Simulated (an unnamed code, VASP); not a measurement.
# Zn5CdS6: VASP beside the unnamed code

```
Zn Cd S
1.0
     0.00000    0.00000    6.38718
     6.75848    0.00000    0.00000
    -3.37924    5.85302    0.00000
Zn Cd S
5 1 6
Direct
  0.99960 0.66055 0.00000
  0.99960 0.33945 0.33945
  0.99960 0.00000 0.66055
  0.50038 0.66667 0.33333
  0.50038 0.33333 0.66667
  0.50072 0.00000 0.00000
  0.36896 0.64540 0.00000
  0.36896 0.35460 0.35460
  0.36896 0.00000 0.64540
  0.90074 0.00000 0.00000
  0.87105 0.66667 0.33333
  0.87105 0.33333 0.66667
```

Alike in both runs: task single point; functional PBE; k mesh 2 × 3 × 3; occupations gaussian, width 0.1 eV; no spin polarisation.

```csv
,VASP,unnamed code
version,VASP 6.6.1,unnamed code
potentials or method,"VASP PAW PBE potentials, release 64 (Zn, Cd, S)","scalar-relativistic, plane waves, PAW"
plane-wave cutoff (eV),520,420
valence electrons in the cell,108,116
```

VASP gave:

- gap on the k mesh at the Fermi level (eV): 1.84
- least direct gap on the mesh (eV): 1.84
- pressure (GPa): 0.2
- rms of the force components (eV/Å): 0.006

**Question.** What did the unnamed code give for the same quantities?

**Answer.** gap on the k mesh at the Fermi level (eV): 1.84; least direct gap on the mesh (eV): 1.84; pressure (GPa): 0.0; rms of the force components (eV/Å): 0.005.

Atom by atom the forces differ by 0.006 eV/Å (rms over components). VASP's potentials hold 108 valence electrons a cell and the unnamed code's 116, so a difference there can come from the potentials and not from the codes.

The k mesh is coarse, so the values compare programs but aren't converged.

How long it took:

|  | VASP | unnamed code |
| --- | --- | --- |
| wall time | not given | 20 s |
| run on | 1 core | 1 thread |
| processor | Intel Xeon Platinum 8259CL (Skylake/Cascade Lake) | Intel Xeon at 2.5 GHz (Skylake/Cascade Lake) |
| launch command | `mpirun -np 1 vasp_std > vasp.out` | `dft run input.yaml --threads 1 --pin off --max-ram 2560MiB --backend cpu --events-out ev --progress --plain --runs-dir out` |

Each run was timed once on a shared host, so it is rough. A run may also have computed things that aren't shown. The unnamed code was a development build. These times show the scale of the cost.
